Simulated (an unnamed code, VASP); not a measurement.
## Na in VASP and in the unnamed code

```
Na
1.0
     7.06321    0.00000    0.00000
    -2.35440    6.65926    0.00000
     0.00000    0.00000   25.33359
Na
12
Direct
  0.25000 0.25000 0.31579
  0.25000 0.75000 0.31579
  0.75000 0.25000 0.31579
  0.75000 0.75000 0.31579
  0.49766 0.50429 0.42844
  0.50930 0.00678 0.43526
  0.99404 0.49070 0.43576
  0.00483 0.99178 0.42740
  0.75598 0.75233 0.54137
  0.74469 0.24597 0.56040
  0.25719 0.74923 0.55101
  0.24568 0.24450 0.53976
```

Alike in both runs: task single point; functional PBE; dispersion D3(BJ); k mesh 3 × 3 × 1; occupations gaussian, width 0.1 eV; no spin polarisation.

```csv
,VASP,unnamed code
version,VASP 6.6.1,unnamed code
potentials or method,"VASP PAW PBE potentials, release 64 (Na_pv)","scalar-relativistic, plane waves, PAW"
plane-wave cutoff (eV),520,420
valence electrons in the cell,84,108
```

|  | VASP | unnamed code | unnamed code less VASP |
| --- | --- | --- | --- |
| gap on the k mesh at the Fermi level (eV) | none | none | - |
| rms of the force components (eV/Å) | 0.016 | 0.016 | -0.0001 |
| work function, face that differs most (eV) | 2.87 | 2.87 | +0.001 |

Atom by atom the forces differ by 0.001 eV/Å (rms over components). A gap of «none» marks a metal or a gap that the smearing closes. VASP's potentials hold 84 valence electrons a cell and the unnamed code's 108, so a difference there can come from the potentials and not from the codes.

Run times:

|  | VASP | unnamed code |
| --- | --- | --- |
| wall time | not given | 7.9 s |
| run on | 1 core | 4 threads |
| processor | Intel Xeon 6975P-C (Granite Rapids) | Arm Neoverse V2 |
| launch command | `mpirun -np 1 vasp_std > vasp.out` | `dft run input.yaml --threads 4 --pin off --max-ram 10240MiB --backend cpu --events-out ev --progress --plain --runs-dir out` |

Each time is that of a single run on a host shared with other jobs, which can slow it. A time includes anything else that the run computed. The unnamed code was a development build.
